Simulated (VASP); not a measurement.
Set up this calculation in VASP 6.6.1, as the native input.

| Item | Value |
| --- | --- |
| Task | single point |
| Functional | RPBE |
| Potentials or basis | VASP PAW PBE potentials, release 64 (Co, B, In_d) |
| Cutoff | 520 eV |
| k mesh | 6 × 6 × 6 |
| Occupations | gaussian, width 0.0536 eV |
| Spin | no spin polarisation |
| Dipole correction | no |
| Further INCAR settings | ALGO = Normal; EDIFF = 1e-06; NBANDS = 42 |

The structure of InCoB3 lies in POSCAR:

```
InCoB3
1.0
    3.3244960000      0.0000000000      0.0000000000
    1.6622480000     -9.5962020000      0.0000000000
    0.0000000000      0.0000000000     -3.2588810000
Co B In
2 6 2
Direct
    0.2050000000      0.5900000000      0.7500000000
    0.7950000000      0.4100000000      0.2500000000
    0.6530000000      0.6940000000      0.7500000000
    0.3470000000      0.3060000000      0.2500000000
    0.3260000000      0.3480000000      0.7500000000
    0.6740000000      0.6520000000      0.2500000000
    0.5250000000      0.9500000000      0.7500000000
    0.4750000000      0.0500000000      0.2500000000
    0.9280000000      0.1440000000      0.7500000000
    0.0720000000      0.8560000000      0.2500000000
```

One way to write it, as run:

INCAR

```
SYSTEM = InCoB3
ALGO     = Normal         ! electronic algorithm
EDIFF    = 1E-6           ! SCF threshold, eV
ENCUT    = 520            ! plane-wave cutoff, eV
GGA      = RP             ! functional
ISIF     = 2              ! what is computed and relaxed
ISMEAR   = 0              ! smearing method
LASPH    = .TRUE.         ! aspherical terms in the spheres
LCHARG   = .TRUE.         ! write CHGCAR
LELF     = .TRUE.         ! ELF
LREAL    = .FALSE.        ! projectors in reciprocal space
LVHAR    = .TRUE.       
LWAVE    = .FALSE.        ! write WAVECAR
NBANDS   = 42             ! bands
NELM     = 60             ! most SCF steps
PREC     = Accurate       ! precision mode
SIGMA    = 0.0536         ! smearing width, eV
```

KPOINTS

```
k-points
0
G
  6 6 6
  0 0 0
```

Potentials or basis: VASP PAW PBE potentials, release 64 (Co, B, In_d).

Launch:

```sh
$ cat potpaw_PBE.64/Co/POTCAR potpaw_PBE.64/B/POTCAR potpaw_PBE.64/In_d/POTCAR > POTCAR
$ mpirun -np 1 vasp_std > vasp.out
```

It gave:

```yaml
Pressure: 5.8 GPa
Largest_force: 2.039 eV/Å
Band_gap_on_the_k_mesh: zero (bands 31 and 32 overlap by 1.37 eV)
```

Caveat: the stress differs along the axes, from -10 to 19 GPa; the PAW data sets were made with another functional, which shifts forces and pressure a little; spin-orbit coupling is left out, which moves the levels of the heavy elements; the run has no spin polarisation.

It took 3.4 min on 1 thread of AMD EPYC 9R45 96-Core Processor (Zen 5) (shared host), peak memory 0.31 GiB.
